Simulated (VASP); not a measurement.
# WS2 in VASP: notebook

WS2 is run at these levels: r2SCAN; tasks: single point.

All numbers are computed with VASP 6.6.1; they aren't measurements. Logs are shortened: lines on timing, memory, paths and dates and some standing lists are left out, and cuts for length are marked.

### 1 The cell of the first run

The cell holds a slab with vacuum, 3 atoms: a = 3.181 Å, b = 3.181 Å, c = 16.951 Å, α = 90.00°, β = 90.00°, γ = 120.00°.

### 2 Single point, r2SCAN

POSCAR

```
WS2
1.0
    3.1810954022      0.0000000000      0.0000000000
   -1.5905477011      2.7549094302      0.0000000000
    0.0000000000      0.0000000000     16.9507400035
W S
1 2
Direct
    0.3333333333      0.6666666667      0.0000000000
    0.6666666667      0.3333333333      0.9080224902
    0.6666666667      0.3333333333      0.0919775098
```

INCAR.step1

```
PREC = Accurate ; ENCUT = 520
ISMEAR = 0 ; SIGMA = 0.05
LREAL = False ; LASPH = True
NELM = 80 ; NBANDS = 20
GGA = PE ; ALGO = Normal
EDIFF = 1E-4 ; LWAVE = True
LCHARG = False
```

INCAR.step2

```
PREC = Accurate ; ENCUT = 520
EDIFF = 1E-7 ; ISMEAR = 0
SIGMA = 0.05 ; LREAL = False
LASPH = True ; NELM = 80
ALGO = Normal ; ISIF = 2
LWAVE = False ; LCHARG = False
METAGGA = R2SCAN ; LMIXTAU = True
NBANDS = 20 ; ISTART = 1
```

KPOINTS

```
regular mesh
0
Gamma
  12 12 2
```

Potentials or basis: VASP PAW PBE potentials, release 64 (W_sv, S).

On the command line:

```console
$ cat potpaw_PBE.64/W_sv/POTCAR potpaw_PBE.64/S/POTCAR > POTCAR
$ cp INCAR.step1 INCAR
$ mpirun -np 1 vasp_std > vasp.out
$ cp INCAR.step2 INCAR
$ mpirun -np 1 vasp_std > vasp.out
```

OUTCAR:

```text
PREC = Accurate
   ENCUT = 520
   EDIFF = 1E-7
   ISMEAR = 0
   LREAL = False
   LASPH = True
   NELM = 80
   ISIF = 2
   METAGGA = R2SCAN
   ISTART = 1

 ion  position               nearest neighbor table
   1  0.333  0.667  0.000-   2 2.41   3 2.41   2 2.41   3 2.41   2 2.41   3 2.41
   2  0.667  0.333  0.908-   1 2.41   1 2.41   1 2.41
   3  0.667  0.333  0.092-   1 2.41   1 2.41   1 2.41

  LATTYP: Found a hexagonal cell.
 ALAT       =     3.1810954022
 C/A-ratio  =     5.3285858676

  Lattice vectors:

 A1 = (   3.1810954022,   0.0000000000,   0.0000000000)
 A2 = (  -1.5905477011,   2.7549094302,   0.0000000000)
 A3 = (   0.0000000000,   0.0000000000,  16.9507400035)

Analysis of symmetry for initial positions (statically):
=====================================================================
 Subroutine PRICEL returns:
 Original cell was already a primitive cell.

 Routine SETGRP: Setting up the symmetry group for a
 hexagonal supercell.

 Subroutine GETGRP returns: Found 12 space group operations
 (whereof 12 operations were pure point group operations)
 out of a pool of 24 trial point group operations.

The static configuration has the point symmetry D_3h.

Analysis of symmetry for dynamics (positions and initial velocities):
=====================================================================
 Subroutine PRICEL returns:
 Original cell was already a primitive cell.

 Routine SETGRP: Setting up the symmetry group for a
 hexagonal supercell.

 Subroutine GETGRP returns: Found 12 space group operations
 (whereof 12 operations were pure point group operations)
 out of a pool of 24 trial point group operations.

The dynamic configuration has the point symmetry D_3h.

 Subroutine INISYM returns: Found 12 space group operations
 (whereof 12 operations are pure point group operations),
 and found     1 'primitive' translations

----------------------------------------------------------------------------------------

                                     Primitive cell

  volume of cell :     148.5500

  direct lattice vectors                    reciprocal lattice vectors
[... 83 lines left out ...]
   ISPIN  =      1    spin polarized calculation?
   LNONCOLLINEAR =      F non collinear calculations
   LSORBIT =      F    spin-orbit coupling
   LASPH  =      T    aspherical Exc in radial PAW
   ENCUT  =  520.0 eV  38.22 Ry    6.18 a.u.   5.91  5.91 31.52*2*pi/ulx,y,z
   NELM   =     80;   NELMIN=  2; NELMDL=  0     # of ELM steps
   EDIFF  = 0.1E-06   stopping-criterion for ELM
   LREAL  =      F    real-space projection
   EDIFFG = 0.1E-05   stopping-criterion for IOM
   NSW    =      0    number of steps for IOM
   IBRION =     -1    ionic relax: 0-MD 1-quasi-New 2-CG
   NFREE  =      0    steps in history (QN), initial steepest desc. (CG)
   ISIF   =      2    stress and relaxation
   ISYM   =      2    0-nonsym 1-usesym 2-fastsym
   POTIM  = 0.5000    time-step for ionic-motion
   TEBEG  =    0.0;   TEEND  =   0.0 temperature during run
   PSTRESS=    0.0 pullay stress
   NELECT =      26.0000    total number of electrons
   NUPDOWN=      -1.0000    fix difference up-down
   EMIN   =  10.00;   EMAX   =-10.00  energy-range for DOS
   EFERMI =   0.00;   METHOD = LEGACY
   ISMEAR =     0;   SIGMA  =   0.05  broadening in eV -4-tet -1-fermi 0-gaus
   EFERMI_NEDOS =   21; number of points for ismear=-14 and -15
   IALGO  =     38    algorithm
   IMIX   =      4    mixing-type and parameters
     AMIX     =   0.40;   BMIX     =  1.00
     AMIX_MAG =   1.60;   BMIX_MAG =  1.00
  volume/ion in A,a.u.               =      49.52       334.15
  Fermi-wavevector in a.u.,A,eV,Ry     =   0.915746  1.730509 11.409721  0.838591
  Thomas-Fermi vector in A             =   2.040523
   LORBIT       =      0    0 simple, 1 ext, 2 COOP (PROOUT), +10 PAW based schemes
   METAGGA = R2SCAN    functional components
   LHFCALC =     F    Hartree Fock is set to
   AEXX    =    0.0000 exact exchange contribution
   IVDW    =     0    specifies the selected vdW correction
   LEPSILON=     F    determine dielectric tensor
   LRPA    =     F    only Hartree local field effects (RPA)
 non-spin polarized calculation
 Gauss-broadening in eV      SIGMA  =   0.05
  energy-cutoff  :      520.00
  volume of cell :      148.55
 maximum number of plane-waves:      4030
 NGX is ok and might be reduce to    24

 number of electron      25.9999999 magnetization

 Free energy of the ion-electron system (eV)
  ---------------------------------------------------
  ext. energy  EPLUGINS =         0.00000000
  ---------------------------------------------------
  free energy    TOTEN  =       -70.04086839 eV

  energy without entropy =      -70.04086839  energy(sigma->0) =      -70.04086839

 E-fermi :  -0.9283     XC(G=0):  -4.5945

 val. band max:       -1.3829557381   @ k =   0.0000   0.0000   0.5000
 cond. band min:       0.5274648320   @ k =   0.3333   0.3333   0.0000
 fundamental gap:      1.9104205701
 Fermi energy:        -0.9283340875

 k-point     1 :       0.0000    0.0000    0.0000
  band No.  band energies     occupation
      1     -77.3525      2.00000
      2     -40.9403      2.00000
      3     -40.7865      2.00000
      4     -40.7865      2.00000
      5     -16.8824      2.00000
      6     -15.1428      2.00000
[... 541 lines left out ...]
     19       6.4093      0.00000
     20       6.5766      0.00000

 [... further k-points ...]

------------------------ aborting loop because EDIFF is reached ----------------------------------------

  FORCE on cell =-STRESS in cart. coord.  units (eV):
  Direction    XX          YY          ZZ          XY          YZ          ZX
  --------------------------------------------------------------------------------------
  -------------------------------------------------------------------------------------
  Total        0.0772123      0.0772123      0.0455144      0.0000000      0.0000000      0.0000000
  in kB        0.8327691      0.8327691      0.4908933      0.0000000      0.0000000      0.0000000
  external PRESSURE =       0.7188105 kB  Pullay stress =       0.0000000 kB

 VOLUME and BASIS-vectors are now :
 -----------------------------------------------------------------------------
  energy-cutoff  :      520.00
  volume of cell :      148.55
      direct lattice vectors                 reciprocal lattice vectors
     3.181095402  0.000000000  0.000000000     0.314357123  0.181494170  0.000000000
    -1.590547701  2.754909430  0.000000000     0.000000000  0.362988340  0.000000000
     0.000000000  0.000000000 16.950740004     0.000000000  0.000000000  0.058994475

 POSITION                                       TOTAL-FORCE (eV/Angst)
 -----------------------------------------------------------------------------------
     -0.00000      1.83661      0.00000         0.000000      0.000000      0.000000
      1.59055      0.91830     15.39165         0.000000      0.000000     -0.021930
      1.59055      0.91830      1.55909         0.000000     -0.000000      0.021930
 -----------------------------------------------------------------------------------
    total drift:                                0.000001     -0.000000     -0.000000

  FREE ENERGIE OF THE ION-ELECTRON SYSTEM (eV)
  ---------------------------------------------------
  free  energy   TOTEN  =       -70.0408683866 eV

  energy  without entropy=      -70.0408683866  energy(sigma->0) =      -70.04086839
```

OSZICAR.step1:

```text
N       E                     dE             d eps       ncg     rms          rms(c)
DAV:   1     0.178450833953E+03    0.17845E+03   -0.13823E+04  1824   0.108E+03
DAV:   2    -0.111996410612E+02   -0.18965E+03   -0.18306E+03  1992   0.257E+02
DAV:   3    -0.248105807678E+02   -0.13611E+02   -0.13518E+02  2012   0.668E+01
DAV:   4    -0.250574311253E+02   -0.24685E+00   -0.24649E+00  2016   0.101E+01
DAV:   5    -0.250632563143E+02   -0.58252E-02   -0.58249E-02  1988   0.158E+00    0.266E+01
DAV:   6    -0.238567080484E+02    0.12065E+01   -0.66805E+00  1728   0.171E+01    0.109E+01
DAV:   7    -0.237405110270E+02    0.11620E+00   -0.16959E+00  1712   0.714E+00    0.495E+00
DAV:   8    -0.236728689180E+02    0.67642E-01   -0.36203E-01  1864   0.393E+00    0.109E+00
DAV:   9    -0.236718377914E+02    0.10311E-02   -0.18367E-02  1996   0.857E-01    0.668E-01
DAV:  10    -0.236703030226E+02    0.15348E-02   -0.84470E-03  1872   0.618E-01    0.705E-02
DAV:  11    -0.236701473680E+02    0.15565E-03   -0.86538E-04  1812   0.195E-01    0.731E-02
DAV:  12    -0.236700965973E+02    0.50771E-04   -0.59449E-05  1212   0.491E-02
   1 F= -.23670097E+02 E0= -.23670097E+02  d E =-.111871E-34
```

It took 5 min on 1 thread of Intel Xeon Platinum 8559C (Emerald Rapids), shared host; peak memory 0.34 GiB.

Results:

| Quantity | Value |
| --- | --- |
| Free energy | -70.0409 eV |
| Largest force | 0.022 eV/Å |
| Band gap on the k mesh | 1.91 eV (least direct gap 1.93 eV) |

Forces on the atoms (eV/Å):
```
W    0.000  0.000  0.000
S    0.000  0.000 -0.022
S    0.000  0.000  0.022
```

Caveat: there is no dipole correction, which matters where the two faces differ; the PAW data sets were made with another functional, which shifts forces and pressure a little; spin-orbit coupling is left out, which moves the levels of the heavy elements.

### 3 Single point, r2SCAN

POSCAR

```
WS2
1.0
    3.1810954022      0.0000000000      0.0000000000
   -1.5905477011      2.7549094302      0.0000000000
    0.0000000000      0.0000000000     33.9014800071
W S
2 4
Direct
    0.3333333333      0.6666666667      0.0000000000
    0.3333333333      0.6666666667      0.5000000000
    0.6666666667      0.3333333333      0.4540112451
    0.6666666667      0.3333333333      0.9540112451
    0.6666666667      0.3333333333      0.0459887549
    0.6666666667      0.3333333333      0.5459887549
```

INCAR.step1

```
SYSTEM = WS2
ALGO     = Normal         ! electronic algorithm
EDIFF    = 1E-4           ! SCF threshold, eV
ENCUT    = 520            ! plane-wave cutoff, eV
GGA      = PE             ! functional
ISMEAR   = 0              ! smearing method
LASPH    = .TRUE.         ! aspherical terms in the spheres
LCHARG   = .FALSE.        ! write CHGCAR
LREAL    = .FALSE.        ! projectors in reciprocal space
LWAVE    = .TRUE.         ! write WAVECAR
NBANDS   = 35             ! bands
NELM     = 100            ! most SCF steps
PREC     = Accurate       ! precision mode
SIGMA    = 0.05           ! smearing width, eV
```

INCAR.step2

```
SYSTEM = WS2
ALGO     = Normal         ! electronic algorithm
EDIFF    = 1E-6           ! SCF threshold, eV
ENCUT    = 520            ! plane-wave cutoff, eV
ISIF     = 2              ! what is computed and relaxed
ISMEAR   = 0              ! smearing method
ISTART   = 1            
LASPH    = .TRUE.         ! aspherical terms in the spheres
LCHARG   = .TRUE.         ! write CHGCAR
LELF     = .TRUE.         ! ELF
LMIXTAU  = .TRUE.       
LREAL    = .FALSE.        ! projectors in reciprocal space
LVHAR    = .TRUE.       
LWAVE    = .FALSE.        ! write WAVECAR
METAGGA  = R2SCAN         ! meta-GGA
NBANDS   = 35             ! bands
NELM     = 100            ! most SCF steps
PREC     = Accurate       ! precision mode
SIGMA    = 0.05           ! smearing width, eV
```

KPOINTS

```
k-points
0
G
  12 12 1
  0 0 0
```

Potentials or basis: VASP PAW PBE potentials, release 64 (W_sv, S).

On the command line:

```console
$ cat potpaw_PBE.64/W_sv/POTCAR potpaw_PBE.64/S/POTCAR > POTCAR
$ cp INCAR.step1 INCAR
$ mpirun -np 1 vasp_std > vasp.out
$ cp INCAR.step2 INCAR
$ mpirun -np 1 vasp_std > vasp.out
```

Wall time 19 min (1 thread of Intel Xeon Platinum 8559C (Emerald Rapids), shared host); peak memory 0.46 GiB.

It converged, with:

- Free energy: -140.0817 eV
- Largest force: 0.022 eV/Å
- Band gap on the k mesh: 1.91 eV

Forces in eV/Å, atoms in the order of the input:
```
W    0.000  0.000  0.000
W    0.000  0.000  0.000
S    0.000  0.000 -0.022
S    0.000  0.000 -0.022
S    0.000  0.000  0.022
S    0.000  0.000  0.022
```

Levels at points of the mesh, in eV from the valence-band top:
| k point | band 23 | band 24 | band 25 | band 26 | band 27 | band 28 | band 29 | band 30 |
| --- | --- | --- | --- | --- | --- | --- | --- | --- |
| (0.00, 0.00, 0.00) | -1.78 | -1.78 | 0.00 | 0.00 | 3.08 | 3.08 | 3.08 | 3.08 |
| (0.50, 0.00, 0.00) | -1.43 | -1.43 | -0.98 | -0.98 | 3.00 | 3.00 | 3.47 | 3.47 |

Caveat: there is no dipole correction, which matters where the two faces differ; the PAW data sets were made with another functional, which shifts forces and pressure a little; spin-orbit coupling is left out, which moves the levels of the heavy elements.
